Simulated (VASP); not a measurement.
A run of VASP 6.6.1 is set up as follows.

Contents of INCAR:

```
PREC = Accurate ; ENCUT = 600
EDIFF = 1E-6 ; ISMEAR = 0
SIGMA = 0.1 ; LREAL = F
LASPH = T ; NELM = 60
ALGO = Normal ; ISIF = 3
LWAVE = F ; LCHARG = F
GGA = PE ; IBRION = 2
NSW = 90 ; EDIFFG = -0.04
```

The input KPOINTS:

```
Automatic mesh
0
Gamma
  6 6 6
```

POSCAR

```
Ta2F
1.0
    1.6029987900      0.9254917800      5.4479524900
   -1.6029987900      0.9254917800      5.4479524900
    0.0000000000     -1.8509835600      5.4479524900
Ta F
2 1
Direct
    0.7397471100      0.7397471100      0.7397471100
    0.2602528900      0.2602528900      0.2602528900
    0.0000000000      0.0000000000      0.0000000000
```

Potentials or basis: VASP PAW PBE potentials, release 64 (Ta_pv, F).

The run is started by

```sh
$ cat potpaw_PBE.64/Ta_pv/POTCAR potpaw_PBE.64/F/POTCAR > POTCAR
$ mpirun -np 1 vasp_std > vasp.out
```

(1) What does it give for the band gap on the k mesh?

(2) Predict the space group after relaxing (to 0.1 Å).

(3) What does it give for the relaxed volume?

Answers

(1) zero (an odd number of electrons rules out a gap without spin polarisation).

(2) R-3m (No. 166).

(3) 16.33 Å³/atom.

Caveat: the k points lie up to 0.39 Å⁻¹ apart in the final cell, too coarse for converged energies and pressures of a metal; spin-orbit coupling is left out, which moves the levels of the heavy elements.

The PBE cell relaxation behind this (3 atoms in its input) took 12 min of wall time on one MPI rank of Intel Xeon Platinum 8488C (Sapphire Rapids). The host was shared, so the time is rough.
